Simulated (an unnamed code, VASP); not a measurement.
# TiAl3: VASP beside the unnamed code

```
Ti Al
1.0
    -1.89733    1.89733    4.24850
     1.89733   -1.89733    4.24850
     1.89733    1.89733   -4.24850
Ti Al
1 3
Direct
  0.00000 0.00000 0.00000
  0.50000 0.50000 0.00000
  0.75000 0.25000 0.50000
  0.25000 0.75000 0.50000
```

Alike in both runs: functional PBE; dispersion D3(BJ); k mesh 16 × 16 × 16; occupations gaussian, width 0.1 eV; no spin polarisation.

The unnamed code relaxed the structure, and its values are those at the end. VASP's run is a single point on that final structure, the one shown.

```csv
,VASP,unnamed code
version,VASP 6.6.1,unnamed code
potentials or method,"VASP PAW PBE potentials, release 64 (Ti_sv, Al)","scalar-relativistic, plane waves, PAW"
plane-wave cutoff (eV),520,420
valence electrons in the cell,21,21
```

```csv
,VASP,unnamed code,unnamed code less VASP
gap on the k mesh at the Fermi level (eV),none,none,-
pressure (GPa),-0.1,0.0,+0.04
```

A gap of «none» marks a metal or a gap that the smearing closes.

Time and hardware:

- unnamed code: 100 s of wall time on 1 thread of an Arm Neoverse V1, started by `dft run input.yaml --threads 1 --pin off --max-ram 2560MiB --backend cpu --events-out ev --progress --plain --runs-dir out`.

Each time is that of a single run on a shared host, so it is rough. The unnamed code's time covers its whole relaxation, of 5 steps. The unnamed code was a development build. These times show the scale of the cost.
